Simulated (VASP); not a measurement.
The system is PaSb.

```
Pa Sb
1.0
     3.71721    0.00000    0.00000
     0.00000    3.71721    0.00000
     0.00000    0.00000    3.71721
Pa Sb
1 1
Direct
  0.00000 0.00000 0.00000
  0.50000 0.50000 0.50000
```

Base run:

| Property | Result |
| --- | --- |
| Program | VASP 6.6.1 |
| Functional | PBE |
| Potentials or basis | VASP PAW PBE potentials, release 64 (Pa, Sb) |
| Cutoff | 520 eV |
| k mesh | 10 × 10 × 10 |
| Occupations | gaussian, width 0.05 eV |
| Spin | collinear spin |
| Starting moments | [0.05, 0.0] μB |

Its results: band gap on the k mesh zero (filled and empty bands overlap); pressure -0.1 GPa; net moment 0.00 μB per cell.

Task: The run is repeated on the same cell with these changes: functional from PBE to LDA; potentials or basis from VASP PAW PBE potentials, release 64 (Pa, Sb) to VASP PAW LDA potentials, release 64 (Pa, Sb). What comes out?

Result: Band gap on the k mesh zero (filled and empty bands overlap); pressure -5.7 GPa; net moment 0.00 μB per cell.

Caveats: spin-orbit coupling is left out, which moves the levels of the heavy elements; the cell stands under tension (at least some runs).

Wall times with 2 atoms in the input: LDA single point, 52 s; PBE single point, 53 s. They ran on one MPI rank of AMD EPYC 9R45 (Zen 5). Launch command: `mpirun -np 1 vasp_std > vasp.out`. The times give a sense of scale, and aren't a controlled comparison. The hosts were shared, so the times are rough.
